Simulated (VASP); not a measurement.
# VSi7C8 (F-43m) in VASP: single point with PBEsol+U

Aim: the single point of VSi7C8 with PBEsol+U.

Everything below comes from runs of VASP 6.6.1. Logs are shortened: lines on timing, memory, paths and dates and some standing lists are left out, and cuts for length are marked.

### Step 1. The cell of the first run

The structure is cubic, space group F-43m (No. 216). The conventional cell has a = 8.716 Å, b = 8.716 Å, c = 8.716 Å, α = 90.00°, β = 90.00°, γ = 90.00°. Within 2.6 Å of V (site symmetry -43m) lie 4 C at 1.94 Å. Si (site symmetry 2mm) has 4 C at 1.87 to 1.88 Å within 2.5 Å. Within 2.5 Å of Si (site symmetry -43m) lie 4 C at 1.89 Å. C (site symmetry 3m) has 3 Si at 1.87 Å and 1 V at 1.94 Å within 2.5 Å. C (site symmetry 3m) has 4 Si at 1.88 to 1.89 Å within 2.5 Å.

### Step 2. Single point, PBEsol+U, collinear spin, ferromagnetic start

The input, INCAR:

```
SYSTEM = VSi7C8
PREC = Accurate ; ENCUT = 600
EDIFF = 1E-6 ; ISMEAR = 0
SIGMA = 0.05 ; LREAL = .FALSE.
LASPH = .TRUE. ; NELM = 200
ALGO = Normal ; ISIF = 2
LWAVE = .FALSE. ; LCHARG = .FALSE.
ISPIN = 2 ; MAGMOM = 1 0 0 0 0 0 0 0 0 0 0 0 0 0 0 0
LORBIT = 11 ; LMAXMIX = 4
LDAU = .TRUE. ; LDAUTYPE = 2
LDAUL = 2 -1 -1 ; LDAUU = 3 0 0
LDAUJ = 0 0 0 ; LDAUPRINT = 1
GGA = PS ; NBANDS = 54
GGA_COMPAT = .FALSE.
```

The input, KPOINTS:

```
Automatic mesh
0
G
  3 3 3
  0 0 0
```

The input, POSCAR:

```
VSi7C8
1.0
    0.0000000000      4.3580000000      4.3580000000
    4.3580000000      0.0000000000      4.3580000000
    4.3580000000      4.3580000000      0.0000000000
V Si C
1 7 8
Direct
    0.0000000000      0.0000000000      0.0000000000
   -0.0006342707     -0.0006342707      0.5006342707
   -0.0006342707      0.5006342707     -0.0006342707
   -0.0006342707      0.5006342707      0.5006342707
    0.5006342707     -0.0006342707     -0.0006342707
    0.5006342707     -0.0006342707      0.5006342707
    0.5006342707      0.5006342707     -0.0006342707
    0.5000000000      0.5000000000      0.5000000000
    0.1285744284      0.1285744284      0.1285744284
    0.1285744284      0.1285744284      0.6142767149
    0.1285744284      0.6142767149      0.1285744284
    0.1250881345      0.6249706218      0.6249706218
    0.6142767149      0.1285744284      0.1285744284
    0.6249706218      0.1250881345      0.6249706218
    0.6249706218      0.6249706218      0.1250881345
    0.6249706218      0.6249706218      0.6249706218
```

Potentials or basis: VASP PAW PBE potentials, release 64 (V_sv, Si, C).

The run is started by

```console
$ cat potpaw_PBE.64/V_sv/POTCAR potpaw_PBE.64/Si/POTCAR potpaw_PBE.64/C/POTCAR > POTCAR
$ mpirun -np 1 vasp_std > vasp.out
```

OUTCAR:

```text
SYSTEM = VSi7C8
   PREC = Accurate
   ENCUT = 600
   EDIFF = 1E-6
   ISMEAR = 0
   LREAL = .FALSE.
   LASPH = .TRUE.
   NELM = 200
   ISIF = 2
   ISPIN = 2
   LORBIT = 11
   GGA = PS

 ion  position               nearest neighbor table
   1  0.000  0.000  0.000-  10 1.94  11 1.94  13 1.94   9 1.94
   2  0.999  0.999  0.501-   9 1.87  10 1.87  12 1.88  14 1.88   3 3.07   4 3.07   5 3.07   6 3.07
                             8 3.08   8 3.08   5 3.09   4 3.09   6 3.09   3 3.09
   3  0.999  0.501  0.999-   9 1.87  11 1.87  12 1.88  15 1.88   2 3.07   4 3.07   5 3.07   7 3.07
                             8 3.08   8 3.08   7 3.09   5 3.09   4 3.09   2 3.09
   4  0.999  0.501  0.501-  10 1.87  11 1.87  12 1.88  16 1.88   2 3.07   3 3.07   6 3.07   7 3.07
                             8 3.08   8 3.08   6 3.09   7 3.09   3 3.09   2 3.09
   5  0.501  0.999  0.999-   9 1.87  13 1.87  14 1.88  15 1.88   2 3.07   3 3.07   6 3.07   7 3.07
                             8 3.08   8 3.08   6 3.09   7 3.09   3 3.09   2 3.09
   6  0.501  0.999  0.501-  10 1.87  13 1.87  14 1.88  16 1.88   2 3.07   4 3.07   5 3.07   7 3.07
                             8 3.08   8 3.08   7 3.09   5 3.09   4 3.09   2 3.09
   7  0.501  0.501  0.999-  11 1.87  13 1.87  15 1.88  16 1.88   3 3.07   4 3.07   5 3.07   6 3.07
                             8 3.08   8 3.08   6 3.09   5 3.09   4 3.09   3 3.09
   8  0.500  0.500  0.500-  16 1.89  14 1.89  15 1.89  12 1.89   6 3.08   7 3.08   4 3.08   3 3.08
                             5 3.08   7 3.08   2 3.08   5 3.08   6 3.08   2 3.08   3 3.08   4 3.08
   9  0.129  0.129  0.129-   2 1.87   3 1.87   5 1.87   1 1.94
  10  0.129  0.129  0.614-   4 1.87   6 1.87   2 1.87   1 1.94
  11  0.129  0.614  0.129-   4 1.87   7 1.87   3 1.87   1 1.94
  12  0.125  0.625  0.625-   4 1.88   3 1.88   2 1.88   8 1.89
  13  0.614  0.129  0.129-   6 1.87   7 1.87   5 1.87   1 1.94
  14  0.625  0.125  0.625-   6 1.88   5 1.88   2 1.88   8 1.89
  15  0.625  0.625  0.125-   7 1.88   5 1.88   3 1.88   8 1.89
  16  0.625  0.625  0.625-   4 1.88   6 1.88   7 1.88   8 1.89

  LATTYP: Found a face centered cubic cell.
 ALAT       =     8.7160000000

  Lattice vectors:

 A1 = (   0.0000000000,   4.3580000000,   4.3580000000)
 A2 = (   4.3580000000,   0.0000000000,   4.3580000000)
 A3 = (   4.3580000000,   4.3580000000,   0.0000000000)

Analysis of symmetry for initial positions (statically):
=====================================================================
 Subroutine PRICEL returns:
 Original cell was already a primitive cell.

 Routine SETGRP: Setting up the symmetry group for a
 face centered cubic supercell.

 Subroutine GETGRP returns: Found 24 space group operations
 (whereof 24 operations were pure point group operations)
 out of a pool of 48 trial point group operations.

The static configuration has the point symmetry T_d .

Analysis of symmetry for dynamics (positions and initial velocities):
=====================================================================
 Subroutine PRICEL returns:
 Original cell was already a primitive cell.

 Routine SETGRP: Setting up the symmetry group for a
 face centered cubic supercell.

 Subroutine GETGRP returns: Found 24 space group operations
 (whereof 24 operations were pure point group operations)
 out of a pool of 48 trial point group operations.

The dynamic configuration has the point symmetry T_d .

Analysis of structural, dynamic, and magnetic symmetry:
=====================================================================
 Subroutine PRICEL returns:
 Original cell was already a primitive cell.

 Routine SETGRP: Setting up the symmetry group for a
 face centered cubic supercell.

 Subroutine GETGRP returns: Found 24 space group operations
 (whereof 24 operations were pure point group operations)
 out of a pool of 48 trial point group operations.

The overall configuration has the point symmetry T_d .

 Subroutine INISYM returns: Found 24 space group operations
 (whereof 24 operations are pure point group operations),
 and found     1 'primitive' translations

----------------------------------------------------------------------------------------

[... 137 lines left out ...]
  volume of cell :      165.54
 maximum number of plane-waves:      5577
 NGX is ok and might be reduce to    50

atom =   1  type =  1  l = 2

 onsite density matrix

spin component  1

  0.3924  0.0000  0.0000  0.0000 -0.0000
  0.0000  0.3924 -0.0000  0.0000  0.0000
  0.0000 -0.0000  0.4735 -0.0000 -0.0000
  0.0000  0.0000 -0.0000  0.3924 -0.0000
 -0.0000  0.0000 -0.0000 -0.0000  0.4735

spin component  2

  0.3159 -0.0000 -0.0000  0.0000 -0.0000
 -0.0000  0.3159  0.0000 -0.0000 -0.0000
 -0.0000  0.0000  0.0716 -0.0000 -0.0000
  0.0000 -0.0000 -0.0000  0.3159  0.0000
 -0.0000 -0.0000 -0.0000  0.0000  0.0716

 occupancies and eigenvectors

  o =  0.0716  v =  0.0000  0.0000  0.0000  0.0000  0.0000  0.0000 -0.0000  0.1663 -0.0000  0.9861      0.0000  0.0000  0.0000  0.0000  0.0000  0.0000  0.0000  0.0000  0.0000  0.0000
  o =  0.0716  v =  0.0000  0.0000  0.0000  0.0000  0.0000  0.0000  0.0000 -0.9861 -0.0000  0.1663      0.0000  0.0000  0.0000  0.0000  0.0000  0.0000  0.0000  0.0000  0.0000  0.0000
  o =  0.3159  v =  0.0000  0.0000  0.0000  0.0000  0.0000  0.0000  0.0027 -0.0000  1.0000  0.0000      0.0000  0.0000  0.0000  0.0000  0.0000  0.0000  0.0000  0.0000  0.0000  0.0000
  o =  0.3159  v =  0.0000  0.0000  0.0000  0.0000  0.0000  1.0000  0.0000  0.0000  0.0000  0.0000      0.0000  0.0000  0.0000  0.0000  0.0000  0.0000  0.0000  0.0000  0.0000  0.0000
  o =  0.3159  v =  0.0000  0.0000  0.0000  0.0000  0.0000  0.0000 -1.0000 -0.0000  0.0027 -0.0000      0.0000  0.0000  0.0000  0.0000  0.0000  0.0000  0.0000  0.0000  0.0000  0.0000
  o =  0.3924  v =  1.0000  0.0000  0.0000  0.0000  0.0000  0.0000  0.0000  0.0000  0.0000  0.0000      0.0000  0.0000  0.0000  0.0000  0.0000  0.0000  0.0000  0.0000  0.0000  0.0000
  o =  0.3924  v =  0.0000 -0.6710  0.0000 -0.7414 -0.0000  0.0000  0.0000  0.0000  0.0000  0.0000      0.0000  0.0000  0.0000  0.0000  0.0000  0.0000  0.0000  0.0000  0.0000  0.0000
  o =  0.3924  v =  0.0000  0.7414  0.0000 -0.6710 -0.0000  0.0000  0.0000  0.0000  0.0000  0.0000      0.0000  0.0000  0.0000  0.0000  0.0000  0.0000  0.0000  0.0000  0.0000  0.0000
  o =  0.4735  v =  0.0000 -0.0000 -0.3667  0.0000 -0.9303  0.0000  0.0000  0.0000  0.0000  0.0000      0.0000  0.0000  0.0000  0.0000  0.0000  0.0000  0.0000  0.0000  0.0000  0.0000
  o =  0.4735  v =  0.0000 -0.0000  0.9303  0.0000 -0.3667  0.0000  0.0000  0.0000  0.0000  0.0000      0.0000  0.0000  0.0000  0.0000  0.0000  0.0000  0.0000  0.0000  0.0000  0.0000

 number of electron      72.9999997 magnetization       1.0003113

 Free energy of the ion-electron system (eV)
  ---------------------------------------------------
  ext. energy  EPLUGINS =         0.00000000
  ---------------------------------------------------
  free energy    TOTEN  =      -125.71912452 eV

  energy without entropy =     -125.71085756  energy(sigma->0) =     -125.71499104

 E-fermi :   9.3087     XC(G=0): -11.6332

 val. band max:        9.1824293041   @ k =  -0.3333   0.3333   0.0000
 cond. band min:       9.3142174654   @ k =   0.3333   0.0000   0.0000
 fundamental gap:      0.1317881613
 Fermi energy:         9.3086695518

 spin component 1

 k-point     1 :       0.0000    0.0000    0.0000
  band No.  band energies     occupation
      1     -55.6432      1.00000
      2     -29.6663      1.00000
      3     -29.6663      1.00000
      4     -29.6663      1.00000
      5      -7.1693      1.00000
      6      -3.7402      1.00000
[... 193 lines left out ...]
     47      14.3185      0.00000
     48      14.3235      0.00000
 Fermi energy:         9.3086695518

 spin component 2

 k-point     1 :       0.0000    0.0000    0.0000
  band No.  band energies     occupation
      1     -54.6115      1.00000
      2     -28.6483      1.00000
      3     -28.6483      1.00000
      4     -28.6483      1.00000
      5      -7.1677      1.00000
      6      -3.7462      1.00000
[... 193 lines left out ...]
     47      14.4244      0.00000
     48      14.5110      0.00000
 [bands above 48 left out]

------------------------ aborting loop because EDIFF is reached ----------------------------------------

  FORCE on cell =-STRESS in cart. coord.  units (eV):
  Direction    XX          YY          ZZ          XY          YZ          ZX
  --------------------------------------------------------------------------------------
  -------------------------------------------------------------------------------------
  Total        5.2301943      5.2301943      5.2301943      0.0000000      0.0000000      0.0000000
  in kB       50.6217010     50.6217010     50.6217010      0.0000000      0.0000000      0.0000000
  external PRESSURE =      50.6217010 kB  Pullay stress =       0.0000000 kB

 VOLUME and BASIS-vectors are now :
 -----------------------------------------------------------------------------
  energy-cutoff  :      600.00
  volume of cell :      165.54
      direct lattice vectors                 reciprocal lattice vectors
     0.000000000  4.358000000  4.358000000    -0.114731528  0.114731528  0.114731528
     4.358000000  0.000000000  4.358000000     0.114731528 -0.114731528  0.114731528
     4.358000000  4.358000000  0.000000000     0.114731528  0.114731528 -0.114731528

 POSITION                                       TOTAL-FORCE (eV/Angst)
 -----------------------------------------------------------------------------------
      0.00000      0.00000      0.00000        -0.000000     -0.000000     -0.000000
      6.53700      6.53700      8.71047        -0.000000     -0.000000     -0.040227
      6.53700      8.71047      6.53700        -0.000000     -0.040227     -0.000000
      4.36353      6.53700      6.53700         0.040227     -0.000000     -0.000000
      8.71047      6.53700      6.53700        -0.040227     -0.000000     -0.000000
      6.53700      4.36353      6.53700        -0.000000      0.040227     -0.000000
[... 8 lines left out ...]
      3.26876      3.26876      5.44724         0.005941      0.005941     -0.005941
      5.44724      5.44724      5.44724        -0.005941     -0.005941     -0.005941
 -----------------------------------------------------------------------------------
    total drift:                                0.000001      0.000001      0.000001

  FREE ENERGIE OF THE ION-ELECTRON SYSTEM (eV)
  ---------------------------------------------------
  free  energy   TOTEN  =      -125.7191245180 eV

  energy  without entropy=     -125.7108575560  energy(sigma->0) =     -125.71499104

 total charge

# of ion       s       p       d       tot
------------------------------------------
    1        2.386   6.293   3.178  11.857
    2        0.709   0.975   0.000   1.684
    3        0.709   0.975   0.000   1.684
    4        0.709   0.975   0.000   1.684
    5        0.709   0.975   0.000   1.684
    6        0.709   0.975   0.000   1.684
[... 8 lines left out ...]
   15        0.832   1.702   0.000   2.534
   16        0.832   1.702   0.000   2.534
--------------------------------------------------
tot         14.089  26.672   3.178  43.939

 magnetization (x)

# of ion       s       p       d       tot
------------------------------------------
    1        0.013   0.001   1.029   1.042
    2        0.005   0.002   0.000   0.007
    3        0.005   0.002   0.000   0.007
    4        0.005   0.002   0.000   0.007
    5        0.005   0.002   0.000   0.007
    6        0.005   0.002   0.000   0.007
[... 8 lines left out ...]
   15       -0.000  -0.002   0.000  -0.002
   16       -0.000  -0.002   0.000  -0.002
--------------------------------------------------
tot          0.032  -0.134   1.029   0.926
```

It took 4.4 min on 1 thread of Intel Xeon 8481C, shared host; peak memory 0.47 GiB.

Results:

* Free energy: -125.7191 eV
* Pressure: 5.1 GPa
* Largest force: 0.105 eV/Å
* Band gap on the k mesh: zero (filled and empty bands overlap)
* Net moment: 1.00 μB per cell
* Site moments: V +1.04; Si +0.01, +0.00 (each value once); C -0.04, -0.00 (each value once) μB
* Valence electrons inside the program's atomic spheres: V 11.86; Si 1.68; C 2.54, 2.53 (each value once)

Forces in eV/Å, atoms in the order of the input:
```
V    0.000  0.000  0.000
Si   0.000  0.000 -0.040
Si   0.000 -0.040  0.000
Si   0.040  0.000  0.000
Si  -0.040  0.000  0.000
Si   0.000  0.040  0.000
Si   0.000  0.000  0.040
Si   0.000  0.000  0.000
C    0.061  0.061  0.061
C   -0.061 -0.061  0.061
C   -0.061  0.061 -0.061
C   -0.006  0.006  0.006
C    0.061 -0.061 -0.061
C    0.006 -0.006  0.006
C    0.006  0.006 -0.006
C   -0.006 -0.006 -0.006
```

Eigenvalues of the final occupation matrices:
```
    site  spin  trace               eigenvalues
site 1 d     1   2.12  0.39 0.39 0.39 0.47 0.47
site 1 d     2   1.09  0.07 0.07 0.32 0.32 0.32
```

Caveat: the k points lie up to 0.42 Å⁻¹ apart; the PAW data sets were made with another functional, which shifts forces and pressure a little; the U is typed as a test and isn't derived for this compound. The state reached can hang on the start; a lower one may exist.

The gap in the log of VASP goes by the Fermi energy; the results here count the filled bands.